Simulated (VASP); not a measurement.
# TaC (Fm-3m) in VASP: a series of runs, part 2 of 2

VASP 6.6.1. The steps go on from the part before.

## Step 3: Single point, BLYP+D3(BJ)

This run uses another cell than the first one, of 11.00 Å³/atom.

Contents of INCAR:

```
  AGGAC = 1.0
  AGGAX = 1.0
  ALDAC = 0.0
  ALDAX = 1.0
  ALGO = Normal
  EDIFF = 1E-6
  ENCUT = 600
  GGA = B5
  GGA_COMPAT = False
  ISIF = 2
  ISMEAR = -1
  IVDW = 12
  LASPH = True
  LCHARG = False
  LREAL = False
  LWAVE = False
  NBANDS = 14
  NELM = 120
  PREC = Accurate
  SIGMA = 0.05
  VDW_A1 = 0.4298
  VDW_A2 = 4.2359
  VDW_S6 = 1.0
  VDW_S8 = 2.6996
```

Contents of KPOINTS:

```
k-points
0
Gamma
  10 10 10
```

Contents of POSCAR:

```
TaC
1.0
    0.0000000000      2.2239437710      2.2239437710
    2.2239437710      0.0000000000      2.2239437710
    2.2239437710      2.2239437710      0.0000000000
Ta C
1 1
Direct
    0.0000000000      0.0000000000      0.0000000000
    0.5000000000      0.5000000000      0.5000000000
```

Potentials or basis: VASP PAW PBE potentials, release 64 (Ta_pv, C).

Launch:

```bash
$ cat potpaw_PBE.64/Ta_pv/POTCAR potpaw_PBE.64/C/POTCAR > POTCAR
$ mpirun -np 1 vasp_std > vasp.out
```

OUTCAR:

```text
EDIFF = 1E-6
   ENCUT = 600
   GGA = B5
   ISIF = 2
   ISMEAR = -1
   IVDW = 12
   LASPH = True
   LREAL = False
   NELM = 120
   PREC = Accurate
 IVDW          = 12

 ion  position               nearest neighbor table
   1  0.000  0.000  0.000-   2 2.22   2 2.22   2 2.22   2 2.22   2 2.22   2 2.22
   2  0.500  0.500  0.500-   1 2.22   1 2.22   1 2.22   1 2.22   1 2.22   1 2.22

  LATTYP: Found a face centered cubic cell.
 ALAT       =     4.4478875420

  Lattice vectors:

 A1 = (   0.0000000000,   2.2239437710,   2.2239437710)
 A2 = (   2.2239437710,   0.0000000000,   2.2239437710)
 A3 = (   2.2239437710,   2.2239437710,   0.0000000000)

Analysis of symmetry for initial positions (statically):
=====================================================================
 Subroutine PRICEL returns:
 Original cell was already a primitive cell.

 Routine SETGRP: Setting up the symmetry group for a
 face centered cubic supercell.

 Subroutine GETGRP returns: Found 48 space group operations
 (whereof 48 operations were pure point group operations)
 out of a pool of 48 trial point group operations.

The static configuration has the point symmetry O_h .

Analysis of symmetry for dynamics (positions and initial velocities):
=====================================================================
 Subroutine PRICEL returns:
 Original cell was already a primitive cell.

 Routine SETGRP: Setting up the symmetry group for a
 face centered cubic supercell.

 Subroutine GETGRP returns: Found 48 space group operations
 (whereof 48 operations were pure point group operations)
 out of a pool of 48 trial point group operations.

The dynamic configuration has the point symmetry O_h .

 Subroutine INISYM returns: Found 48 space group operations
 (whereof 48 operations are pure point group operations),
 and found     1 'primitive' translations

----------------------------------------------------------------------------------------

                                     Primitive cell

  volume of cell :      21.9989

  direct lattice vectors                    reciprocal lattice vectors
     0.000000000  2.223943771  2.223943771    -0.224825828  0.224825828  0.224825828
     2.223943771  0.000000000  2.223943771     0.224825828 -0.224825828  0.224825828
     2.223943771  2.223943771  0.000000000     0.224825828  0.224825828 -0.224825828

  length of vectors
     3.145131443  3.145131443  3.145131443     0.389409757  0.389409757  0.389409757

  position of ions in fractional coordinates (direct lattice)
     0.000000000  0.000000000  0.000000000
     0.500000000  0.500000000  0.500000000

  ion indices of the primitive-cell ions
   primitive index   ion index
                 1           1
                 2           2

----------------------------------------------------------------------------------------

 KPOINTS: k-points

Automatic generation of k-mesh.
 Grid dimensions read from file:
 generate k-points for:   10   10   10

 Generating k-lattice:

  Cartesian coordinates                     Fractional coordinates (reciprocal lattice)
    -0.022482583  0.022482583  0.022482583     0.100000000  0.000000000  0.000000000
[... 40 lines left out ...]
 [... further k-points ...]
   k-points           NKPTS =     47   k-points in BZ     NKDIM =     47   number of bands    NBANDS=     14
   number of dos      NEDOS =    301   number of ions     NIONS =      2
   total plane-waves  NPLWV =  21952
   dimension x,y,z NGX =    28 NGY =   28 NGZ =   28
   dimension x,y,z NGXF=    56 NGYF=   56 NGZF=   56
   ions per type =               1   1
   NGX,Y,Z   is equivalent  to a cutoff of  14.80, 14.80, 14.80 a.u.
   NGXF,Y,Z  is equivalent  to a cutoff of  29.60, 29.60, 29.60 a.u.
 SYSTEM =  unknown system
   PREC   = accura    normal or accurate (medium, high low for compatibility)
   ISTART =      0    job   : 0-new  1-cont  2-samecut
   ICHARG =      2    charge: 1-file 2-atom 10-const
   ISPIN  =      1    spin polarized calculation?
   LNONCOLLINEAR =      F non collinear calculations
   LSORBIT =      F    spin-orbit coupling
   LASPH  =      T    aspherical Exc in radial PAW
   ENCUT  =  600.0 eV  44.10 Ry    6.64 a.u.   6.28  6.28  6.28*2*pi/ulx,y,z
   NELM   =    120;   NELMIN=  2; NELMDL= -5     # of ELM steps
   EDIFF  = 0.1E-05   stopping-criterion for ELM
   LREAL  =      F    real-space projection
   EDIFFG = 0.1E-04   stopping-criterion for IOM
   NSW    =      0    number of steps for IOM
   IBRION =     -1    ionic relax: 0-MD 1-quasi-New 2-CG
   NFREE  =      0    steps in history (QN), initial steepest desc. (CG)
   ISIF   =      2    stress and relaxation
   ISYM   =      2    0-nonsym 1-usesym 2-fastsym
   POTIM  = 0.5000    time-step for ionic-motion
   TEBEG  =    0.0;   TEEND  =   0.0 temperature during run
   PSTRESS=    0.0 pullay stress
   NELECT =      15.0000    total number of electrons
   NUPDOWN=      -1.0000    fix difference up-down
   EMIN   =  10.00;   EMAX   =-10.00  energy-range for DOS
   EFERMI =   0.00;   METHOD = LEGACY
   ISMEAR =    -1;   SIGMA  =   0.05  broadening in eV -4-tet -1-fermi 0-gaus
   EFERMI_NEDOS =   21; number of points for ismear=-14 and -15
   IALGO  =     38    algorithm
   IMIX   =      4    mixing-type and parameters
     AMIX     =   0.40;   BMIX     =  1.00
     AMIX_MAG =   1.60;   BMIX_MAG =  1.00
  volume/ion in A,a.u.               =      11.00        74.23
  Fermi-wavevector in a.u.,A,eV,Ry     =   1.440914  2.722933 28.248874  2.076234
  Thomas-Fermi vector in A             =   2.559605
   LORBIT       =      0    0 simple, 1 ext, 2 COOP (PROOUT), +10 PAW based schemes
   GGA     = B5    functional components
   LHFCALC =     F    Hartree Fock is set to
   AEXX    =    0.0000 exact exchange contribution
   IVDW    =    12    specifies the selected vdW correction
   LEPSILON=     F    determine dielectric tensor
   LRPA    =     F    only Hartree local field effects (RPA)
 non-spin polarized calculation
  energy-cutoff  :      600.00
  volume of cell :       22.00
 maximum number of plane-waves:       754
 NGX is ok and might be reduce to    28
   NGX = 13   NGY = 13   NGZ = 13

 number of electron      14.9999999 magnetization

 Free energy of the ion-electron system (eV)
  ---------------------------------------------------
  ext. energy  EPLUGINS =         0.00000000
  ---------------------------------------------------
  free energy    TOTEN  =       -19.90369753 eV

  energy without entropy =      -19.90143541  energy(sigma->0) =      -19.90256647

 E-fermi :   8.9058     XC(G=0): -12.5320

 val. band max:        8.8602968548   @ k =   0.2000   0.0000   0.0000
 cond. band min:       9.0959797777   @ k =   0.1000   0.0000   0.0000
 fundamental gap:      0.2356829229
 Fermi energy:         8.9058359891

 k-point     1 :       0.0000    0.0000    0.0000
  band No.  band energies     occupation
      1     -26.0200      2.00000
      2     -26.0200      2.00000
      3     -26.0200      2.00000
      4      -5.7404      2.00000
      5       7.6318      2.00000
      6       7.6318      2.00000
      7       7.6318      2.00000
      8       8.4369      1.99983
      9       8.4369      1.99983
     10       8.4369      1.99983
     11       9.6000      0.00000
     12       9.6000      0.00000
     13      15.7725      0.00000
     14      19.5528      0.00000
[... 377 lines left out ...]
      1     -26.5528      2.00000
      2     -26.2367      2.00000
      3     -26.2145      2.00000
      4      -3.4708      2.00000
      5       3.0529      2.00000
      6       4.7163      2.00000
      7       6.2606      2.00000
      8       7.1429      2.00000
      9      11.6642      0.00000
     10      12.8858      0.00000
     11      13.1127      0.00000
     12      16.2604      0.00000
     13      19.4060      0.00000
     14      21.2127      0.00000

 [... further k-points ...]

------------------------ aborting loop because EDIFF is reached ----------------------------------------

 Edisp (eV)   -2.17128

 E8    (eV) :    -1.6482

  FORCE on cell =-STRESS in cart. coord.  units (eV):
  Direction    XX          YY          ZZ          XY          YZ          ZX
  --------------------------------------------------------------------------------------
  -------------------------------------------------------------------------------------
  Total       0.27494     0.27494     0.27494     0.00000     0.00000     0.00000
  in kB      20.02390    20.02390    20.02390     0.00000     0.00000     0.00000
  external pressure =       20.02 kB  Pullay stress =        0.00 kB

 VOLUME and BASIS-vectors are now :
 -----------------------------------------------------------------------------
  energy-cutoff  :      600.00
  volume of cell :       22.00
      direct lattice vectors                 reciprocal lattice vectors
     0.000000000  2.223943771  2.223943771    -0.224825828  0.224825828  0.224825828
     2.223943771  0.000000000  2.223943771     0.224825828 -0.224825828  0.224825828
     2.223943771  2.223943771  0.000000000     0.224825828  0.224825828 -0.224825828

 POSITION                                       TOTAL-FORCE (eV/Angst)
 -----------------------------------------------------------------------------------
      0.00000      0.00000      0.00000         0.000000     -0.000000      0.000000
      2.22394      2.22394      2.22394        -0.000000      0.000000     -0.000000
 -----------------------------------------------------------------------------------
    total drift:                                0.000000      0.000000      0.000000

  FREE ENERGIE OF THE ION-ELECTRON SYSTEM (eV)
  ---------------------------------------------------
  free  energy   TOTEN  =       -22.0749754126 eV

  energy  without entropy=      -22.0727132902  energy(sigma->0) =      -22.07384435
```

OSZICAR:

```text
N       E                     dE             d eps       ncg     rms          rms(c)
DAV:   1     0.897744498538E+02    0.89774E+02   -0.84509E+03  1316   0.118E+03
DAV:   2    -0.210018370525E+02   -0.11078E+03   -0.10603E+03  1592   0.305E+02
DAV:   3    -0.239681497419E+02   -0.29663E+01   -0.29474E+01  1580   0.450E+01
DAV:   4    -0.239853506086E+02   -0.17201E-01   -0.17193E-01  1526   0.380E+00
DAV:   5    -0.239854540162E+02   -0.10341E-03   -0.10341E-03  1548   0.270E-01    0.245E+01
DAV:   6    -0.199292109965E+02    0.40562E+01   -0.98623E+00  1510   0.278E+01    0.822E+00
DAV:   7    -0.199254451292E+02    0.37659E-02   -0.69127E-01  1718   0.578E+00    0.602E+00
DAV:   8    -0.199167837528E+02    0.86614E-02   -0.14267E-01  1604   0.285E+00    0.211E+00
DAV:   9    -0.199034692328E+02    0.13315E-01   -0.24875E-02  1508   0.105E+00    0.147E-01
DAV:  10    -0.199036935681E+02   -0.22434E-03   -0.21445E-03  1676   0.370E-01    0.495E-02
DAV:  11    -0.199036984991E+02   -0.49310E-05   -0.20448E-05  1544   0.461E-02    0.139E-02
DAV:  12    -0.199036973886E+02    0.11105E-05   -0.36231E-06  1502   0.178E-02    0.714E-03
DAV:  13    -0.199036975305E+02   -0.14183E-06   -0.28974E-07  1018   0.514E-03
   1 F= -.22074975E+02 E0= -.22073844E+02  d E =-.226212E-02
```

stdout:

```text
POSCAR found type information on POSCAR TaC
 POSCAR found :  2 types and       2 ions
 scaLAPACK will be used
 -----------------------------------------------------------------------------
|                                                                             |
|                                                                             |
|     You enforced a specific xc type in the INCAR file but a different       |
|     I HOPE YOU KNOW WHAT YOU ARE DOING!                                     |
|                                                                             |
 -----------------------------------------------------------------------------

 LDA part: xc-table for (Slater(with rela. corr.)+VWN5), standard interpolation
 POSCAR, INCAR and KPOINTS ok, starting setup
 FFT: planning ... GRIDC
 FFT: planning ... GRID_SOFT
 FFT: planning ... GRID
 WAVECAR not read
 entering main loop
```

Run time: 40 s. Hardware: 1 thread of Intel Xeon 8259CL, shared host; peak memory 0.15 GiB.

Results:

```yaml
Free_energy: -22.0750 eV
Pressure: 2.0 GPa
Band_gap_on_the_k_mesh: zero (an odd number of electrons rules out a gap without spin polarisation)
Dispersion_energy_per_atom: -1.086 eV
```

Caveat: the dispersion term is far too large for a dense solid, which distorts pressure and volume; the PAW data sets were made with another functional, which shifts forces and pressure a little; spin-orbit coupling is left out, which moves the levels of the heavy elements; an odd number of electrons without spin polarisation forces a metal; a magnetic or distorted state may lie lower.

## Step 4: Single point, BLYP+D4

This run uses another cell than the first one, of 11.27 Å³/atom.

Contents of INCAR:

```
SYSTEM = TaC
PREC     = Accurate       ! precision mode
ENCUT    = 600            ! plane-wave cutoff, eV
EDIFF    = 1E-6           ! SCF threshold, eV
ISMEAR   = -1             ! smearing method
SIGMA    = 0.05           ! smearing width, eV
LREAL    = .FALSE.        ! projectors in reciprocal space
LASPH    = .TRUE.         ! aspherical terms in the spheres
NELM     = 120            ! most SCF steps
ALGO     = Normal         ! electronic algorithm
ISIF     = 2              ! what is computed and relaxed
LWAVE    = .FALSE.        ! write WAVECAR
LCHARG   = .FALSE.        ! write CHGCAR
GGA      = B5             ! functional
ALDAX    = 1.0          
AGGAX    = 1.0          
AGGAC    = 1.0          
ALDAC    = 0.0          
IVDW     = 13             ! dispersion correction
VDW_S6   = 1.0          
VDW_S8   = 2.34076671   
VDW_A1   = 0.44488865   
VDW_A2   = 4.0933009    
NBANDS   = 14             ! bands
GGA_COMPAT= .FALSE.
```

Contents of KPOINTS:

```
Automatic mesh
0
G
  10 10 10
  0 0 0
```

Contents of POSCAR:

```
TaC
1.0
    0.0000000000      2.2419214223      2.2419214223
    2.2419214223      0.0000000000      2.2419214223
    2.2419214223      2.2419214223      0.0000000000
Ta C
1 1
Direct
    0.0000000000      0.0000000000      0.0000000000
    0.5000000000      0.5000000000      0.5000000000
```

Launch:

```bash
$ cat potpaw_PBE.64/Ta_pv/POTCAR potpaw_PBE.64/C/POTCAR > POTCAR
$ mpirun -np 1 vasp_std > vasp.out
```

It took 42 s on 1 thread of Intel Xeon 8259CL, shared host; peak memory 0.14 GiB.

Results (log left out):

- Free energy: -21.0535 eV
- Pressure: 1.8 GPa
- Band gap on the k mesh: zero (an odd number of electrons rules out a gap without spin polarisation)
- Dispersion energy per atom: -0.551 eV

Levels at points of the mesh, in eV from the Fermi level:
```csv
k point,band 5,band 6,band 7,band 8,band 9,band 10,band 11,band 12
"(0.00, 0.00, 0.00)",-1.24,-1.24,-1.24,-0.46,-0.46,-0.46,0.66,0.66
"(0.50, 0.00, 0.00)",-8.39,-5.33,-5.33,2.60,2.60,3.58,5.79,9.61
"(0.50, 0.50, 0.00)",-4.36,-4.25,-1.68,-1.68,2.52,3.90,3.90,6.76
```

Caveat: the PAW data sets were made with another functional, which shifts forces and pressure a little; spin-orbit coupling is left out, which moves the levels of the heavy elements; an odd number of electrons without spin polarisation forces a metal; a magnetic or distorted state may lie lower.

## Step 5: The runs side by side

| level | cell | gap on the mesh (eV) | pressure (GPa) |
| --- | --- | --- | --- |
| revPBE+D4 | a = 3.149 Å, angles 60.0°, 2 atoms | none | 0.6 |
| BLYP+D3(BJ) | a = 3.145 Å, angles 60.0°, 2 atoms | none | 2.0 |
| BLYP+D4 | a = 3.171 Å, angles 60.0°, 2 atoms | none | 1.8 |

Alike in all rows: task single point; potentials or basis VASP PAW PBE potentials, release 64 (Ta_pv, C); no spin polarisation; k mesh 10 × 10 × 10; cutoff (eV) 600; smearing fermi-dirac 0.05 eV.

Caveats: the PAW data sets were made with another functional, which shifts forces and pressure a little; spin-orbit coupling is left out, which moves the levels of the heavy elements; an odd number of electrons without spin polarisation forces a metal; a magnetic or distorted state may lie lower; the dispersion term is far too large for a dense solid, which distorts pressure and volume (at least some runs).

Absolute energies hang on the potentials; compare differences alone.

The gap in the log of VASP goes by the Fermi energy; the results here count the filled bands.